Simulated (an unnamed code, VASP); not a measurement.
## One calculation of GaSb, two programs

```
Ga Sb
1.0
    -1.57592    2.50554    2.80413
     1.57592   -2.50554    2.80413
     1.57592    2.50554   -2.80413
Ga Sb
1 1
Cartesian
  0.0000 0.0000 0.0000
  0.0000 0.0000 2.8041
```

Alike in both runs: task single point; functional LDA; k mesh 18 × 18 × 18; occupations gaussian, width 0.15 eV; no spin polarisation.

```csv
,VASP,unnamed code
version,VASP 6.6.1,unnamed code
potentials or method,"VASP PAW LDA potentials, release 64 (Ga_d, Sb)","scalar-relativistic, plane waves, PAW"
plane-wave cutoff (eV),520,420
valence electrons in the cell,18,28
```

```tsv
	VASP	unnamed code	unnamed code less VASP
gap on the k mesh at the Fermi level (eV)	none	none	-
pressure (GPa)	0.1	0.0	-0.10
traceless stress, the component that is largest in VASP (GPa)	-0.20	-0.19	+0.010
```

The unnamed code warns that its potentials were made for another functional, while VASP's fit it. LDA's correlation is that of Perdew and Zunger in VASP and of Perdew and Wang (1992) in the unnamed code. A gap of «none» marks a metal or a gap that the smearing closes. VASP's potentials hold 18 valence electrons a cell and the unnamed code's 28, so a difference there can come from the potentials and not from the codes.

Spin-orbit coupling is off throughout.

How long it took:

- unnamed code: 34 s of wall time on 2 threads of an Arm Neoverse N1, started by `dft run input.yaml --threads 2 --pin off --max-ram 4096MiB --backend cpu --events-out ev --progress --plain --runs-dir out`.

Each time is that of a single run on a shared host, so it is rough. A run may also have computed things that aren't shown. The unnamed code was a development build. These times show the scale of the cost.
